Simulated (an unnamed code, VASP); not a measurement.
Given: the input of a run of VASP 6.6.1 on TaC.

INCAR

```
SYSTEM = TaC
PREC = Accurate
ENCUT = 600
EDIFF = 1E-6
ISMEAR = 0
SIGMA = 0.023
LREAL = .FALSE.
LASPH = .TRUE.
NELM = 120
ALGO = Normal
ISIF = 2
LWAVE = .FALSE.
LCHARG = .FALSE.
GGA = PE
NBANDS = 14
GGA_COMPAT = .FALSE.
```

File KPOINTS:

```
Automatic mesh
0
G
  10 10 10
  0 0 0
```

The input POSCAR:

```
TaC
1.0
    0.0000000000      2.2230000000      2.2230000000
    2.2230000000      0.0000000000      2.2230000000
    2.2230000000      2.2230000000      0.0000000000
Ta C
1 1
Direct
    0.0000000000      0.0000000000      0.0000000000
    0.5000000000      0.5000000000      0.5000000000
```

Potentials or basis: VASP PAW PBE potentials, release 64 (Ta_pv, C).

Run with:

```bash
$ cat potpaw_PBE.64/Ta_pv/POTCAR potpaw_PBE.64/C/POTCAR > POTCAR
$ mpirun -np 1 vasp_std > vasp.out
```

Task: Translate it to the unnamed code. Potentials there: all-electron LAPW, scalar-relativistic.

Result: As run (the cutoff follows the program's own potentials):

The input input.yaml:

```yaml
crystal:
  lattice:
    - [0.0, 2.223, 2.223]
    - [2.223, 0.0, 2.223]
    - [2.223, 2.223, 0.0]
  atoms:
    - { symbol: Ta, position: [0.0, 0.0, 0.0] }
    - { symbol: C, position: [0.5, 0.5, 0.5] }
kpoints:
  mp_grid: { grid: [10, 10, 10] }
scf:
  occupations: { method: gaussian, width: 0.023 }
hamiltonian:
  xc: pbe
  pseudopotentials: { kind: all_electron, lapw: { basis_error: 0.001 } }
output:
  forces: true
  stress: true
  eigenvalues: true
```

Potentials or basis: all-electron LAPW, scalar-relativistic.

Run with:

```sh
$ dft run input.yaml --threads 1 --pin off --max-ram 3072MiB --backend cpu --events-out ev --progress --plain --runs-dir out
```

Both were run:

|  | VASP | unnamed code | unnamed code less VASP |
| --- | --- | --- | --- |
| gap on the k mesh at the Fermi level (eV) | none | none | - |
| pressure (GPa) | 7.2 | 6.5 | -0.72 |

A gap of «none» marks a metal or a gap that the smearing closes. The unnamed code ran all-electron here, and VASP with PAW potentials.

Neither program's run includes spin-orbit coupling.

Run times:

|  | VASP | unnamed code |
| --- | --- | --- |
| wall time | not given | 11 s |
| run on | 1 core | 1 thread |
| processor | Intel Xeon 6975P-C | Arm Neoverse V1 |
| launch command | `mpirun -np 1 vasp_std > vasp.out` | `dft run input.yaml --threads 1 --pin off --max-ram 3072MiB --backend cpu --events-out ev --progress --plain --runs-dir out` |

Each time is that of a single run on a shared host, so it is rough. A run may also have computed things that aren't shown. The unnamed code was a development build. These times show the scale of the cost.
